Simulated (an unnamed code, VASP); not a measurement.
**Two plane-wave programs on Si**

```
Si
1.0
    14.00000    0.00000    0.00000
     0.00000   14.40000    0.00000
     0.00000    0.00000   14.80000
Si
1
Direct
  0.50000 0.50000 0.50000
```

Alike in both runs: task single point; functional PBE; k mesh 1 × 1 × 1; occupations fermi-dirac, width 0.01 eV; collinear spin.

```csv
,VASP,unnamed code
version,VASP 6.6.1,unnamed code
potentials or method,"VASP PAW PBE potentials, release 64 (Si), cutoff 520 eV","plane waves (420 eV) with PAW, scalar-relativistic"
valence electrons in the cell,4,4
```

VASP gave:

- net moment per atom (μB): 2.00
- size of the moment on the site where the two differ most (μB): 0.57

**Question.** Which values does the unnamed code return?

**Answer.** net moment per atom (μB): 2.00; size of the moment on the site where the two differ most (μB): 2.00.

Site moments also hang on the region over which each program counts them. The unnamed code's warnings: lower state not reached, negative dielectric reading, stability check not made, xc potential rough in thin density.

How long it took:

- unnamed code: 76 s of wall time on 4 threads of an Arm Neoverse V1, started by `dft run input.yaml --threads 4 --pin off --max-ram 10240MiB --backend cpu --events-out ev --progress --plain --runs-dir out`.

Each run was timed once on a shared host, so it is rough. A time includes anything else that the run computed. The unnamed code was a development build. These times show the scale of the cost.
